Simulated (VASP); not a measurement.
# BAs (R3m) in VASP: notebook, part 2 of 2

VASP 6.6.1. Earlier steps stand in the parts before.

### 5 Single point, PBE (epitaxial 111 strain +3.0%)

INCAR

```
SYSTEM = BAs
ALGO = Normal ; EDIFF = 1E-7
ENCUT = 520 ; GGA = PE
ISIF = 2 ; ISMEAR = -1
LASPH = .TRUE. ; LCHARG = .FALSE.
LREAL = .FALSE. ; LWAVE = .FALSE.
NBANDS = 11 ; NELM = 80
PREC = Accurate ; SIGMA = 0.02
```

KPOINTS

```
k-points
0
G
  10 10 10
  0 0 0
```

POSCAR

```
BAs
1.0
   -0.0569994677      2.4066241645      2.4066241645
    2.4066241645     -0.0569994677      2.4066241645
    2.4066241645      2.4066241645     -0.0569994677
B As
1 1
Direct
   -0.0008363756     -0.0008363756     -0.0008363756
    0.2508363756      0.2508363756      0.2508363756
```

Potentials or basis: VASP PAW PBE potentials, release 64 (B, As).

Command:

```sh
$ cat potpaw_PBE.64/B/POTCAR potpaw_PBE.64/As/POTCAR > POTCAR
$ mpirun -np 1 vasp_std > vasp.out
```

OUTCAR:

```text
SYSTEM = BAs
   EDIFF = 1E-7
   ENCUT = 520
   GGA = PE
   ISIF = 2
   ISMEAR = -1
   LASPH = .TRUE.
   LREAL = .FALSE.
   NELM = 80
   PREC = Accurate

 ion  position               nearest neighbor table
   1  0.999  0.999  0.999-   2 2.07   2 2.12   2 2.12   2 2.12
   2  0.251  0.251  0.251-   1 2.07   1 2.12   1 2.12   1 2.12

  LATTYP: Found a trigonal (rhomboedric) cell.
 ALAT       =     3.4039577961
 COS(alpha) =     0.4761820349

  Lattice vectors:

 A1 = (  -0.0569994677,   2.4066241645,   2.4066241645)
 A2 = (   2.4066241645,  -0.0569994677,   2.4066241645)
 A3 = (   2.4066241645,   2.4066241645,  -0.0569994677)

Analysis of symmetry for initial positions (statically):
=====================================================================
 Subroutine PRICEL returns:
 Original cell was already a primitive cell.

 Routine SETGRP: Setting up the symmetry group for a
 trigonal (rhombohedral) supercell.

 Subroutine GETGRP returns: Found  6 space group operations
 (whereof  6 operations were pure point group operations)
 out of a pool of 12 trial point group operations.

The static configuration has the point symmetry C_3v.

Analysis of symmetry for dynamics (positions and initial velocities):
=====================================================================
 Subroutine PRICEL returns:
 Original cell was already a primitive cell.

 Routine SETGRP: Setting up the symmetry group for a
 trigonal (rhombohedral) supercell.

 Subroutine GETGRP returns: Found  6 space group operations
 (whereof  6 operations were pure point group operations)
 out of a pool of 12 trial point group operations.

The dynamic configuration has the point symmetry C_3v.

 Subroutine INISYM returns: Found  6 space group operations
 (whereof  6 operations are pure point group operations),
 and found     1 'primitive' translations

----------------------------------------------------------------------------------------

[... 114 lines left out ...]
  Fermi-wavevector in a.u.,A,eV,Ry     =   1.067334  2.016969 15.499786  1.139202
  Thomas-Fermi vector in A             =   2.202947
   LORBIT       =      0    0 simple, 1 ext, 2 COOP (PROOUT), +10 PAW based schemes
   GGA     = PE    functional components
   LHFCALC =     F    Hartree Fock is set to
   AEXX    =    0.0000 exact exchange contribution
   IVDW    =     0    specifies the selected vdW correction
   LEPSILON=     F    determine dielectric tensor
   LRPA    =     F    only Hartree local field effects (RPA)
 non-spin polarized calculation
  energy-cutoff  :      520.00
  volume of cell :       28.87
 maximum number of plane-waves:       799
 NGX is ok and might be reduce to    28
   NGX = 13   NGY = 13   NGZ = 13

 number of electron       8.0000000 magnetization

 Free energy of the ion-electron system (eV)
  ---------------------------------------------------
  ext. energy  EPLUGINS =         0.00000000
  ---------------------------------------------------
  free energy    TOTEN  =       -11.38155864 eV

  energy without entropy =      -11.38155864  energy(sigma->0) =      -11.38155864

 E-fermi :   6.0772     XC(G=0): -10.3369

 val. band max:        5.6253363488   @ k =   0.0000   0.0000   0.0000
 cond. band min:       6.6987309552   @ k =   0.4000   0.4000   0.0000
 fundamental gap:      1.0733946064
 Fermi energy:         6.0772332728

 k-point     1 :       0.0000    0.0000    0.0000
  band No.  band energies     occupation
      1      -9.3856      2.00000
      2       5.4430      2.00000
      3       5.4430      2.00000
      4       5.6253      2.00000
      5       8.5364      0.00000
      6       8.5364      0.00000
      7       8.7447      0.00000
      8       9.8186      0.00000
      9      14.8467      0.00000
     10      18.2378      0.00000
     11      18.2378      0.00000
[... 309 lines left out ...]
 k-point    24 :       0.4000    0.3000    0.0000
  band No.  band energies     occupation
      1      -6.9019      2.00000
      2      -0.8241      2.00000
      3       1.6697      2.00000
      4       2.3850      2.00000
      5       7.2844      0.00000
      6       8.7915      0.00000
      7      13.8603      0.00000
      8      14.2628      0.00000
      9      17.0771      0.00000
     10      20.5657      0.00000
     11      21.0867      0.00000

 [... further k-points ...]
[... 5 lines left out ...]
  --------------------------------------------------------------------------------------
  -------------------------------------------------------------------------------------
  Total       -0.7047994     -0.7047994     -0.7047994      0.5779662      0.5779662      0.5779662
  in kB      -39.1167565    -39.1167565    -39.1167565     32.0774420     32.0774420     32.0774420
  external PRESSURE =     -39.1167565 kB  Pullay stress =       0.0000000 kB

 VOLUME and BASIS-vectors are now :
 -----------------------------------------------------------------------------
  energy-cutoff  :      520.00
  volume of cell :       28.87
      direct lattice vectors                 reciprocal lattice vectors
    -0.056999468  2.406624165  2.406624165    -0.200520864  0.205385293  0.205385293
     2.406624165 -0.056999468  2.406624165     0.205385293 -0.200520864  0.205385293
     2.406624165  2.406624165 -0.056999468     0.205385293  0.205385293 -0.200520864

 POSITION                                       TOTAL-FORCE (eV/Angst)
 -----------------------------------------------------------------------------------
      4.75227      4.75227      4.75227        -0.022399     -0.022399     -0.022399
      1.19304      1.19304      1.19304         0.022399      0.022399      0.022399
 -----------------------------------------------------------------------------------
    total drift:                               -0.000130     -0.000130     -0.000130

  FREE ENERGIE OF THE ION-ELECTRON SYSTEM (eV)
  ---------------------------------------------------
  free  energy   TOTEN  =       -11.3815586436 eV

  energy  without entropy=      -11.3815586436  energy(sigma->0) =      -11.38155864
```

It took 56 s on 1 thread of Intel Xeon 8259CL, shared host; peak memory 0.18 GiB.

What came out:

* Free energy: -11.3816 eV
* Pressure: -3.9 GPa
* Largest force: 0.039 eV/Å
* Band gap on the k mesh: 1.07 eV, indirect (least direct gap 2.91 eV)

Forces in eV/Å, atoms in the order of the input:
```
B   -0.022 -0.022 -0.022
As   0.022  0.022  0.022
```

Caveat: the cell differs from its parent crystal (epitaxial 111 strain +3.0%).

### 6 Summary

| cell | gap on the mesh (eV) | pressure (GPa) | largest force (eV/Å) |
| --- | --- | --- | --- |
| a = 3.376 Å, angles 59.5°, 2 atoms | 1.12 | 5.5 | 0.01 |
| a = 3.390 Å, angles 60.5°, 2 atoms | 1.14 | 0.3 | 0.01 |
| a = 3.397 Å, angles 61.0°, 2 atoms | 1.11 | -1.9 | 0.03 |
| a = 3.404 Å, angles 61.6°, 2 atoms | 1.07 | -3.9 | 0.04 |

Alike in all rows: task single point; level PBE; potentials or basis VASP PAW PBE potentials, release 64 (B, As); no spin polarisation; k mesh 10 × 10 × 10; cutoff (eV) 520; smearing fermi-dirac 0.02 eV.

Absolute energies hang on the potentials; compare differences alone.
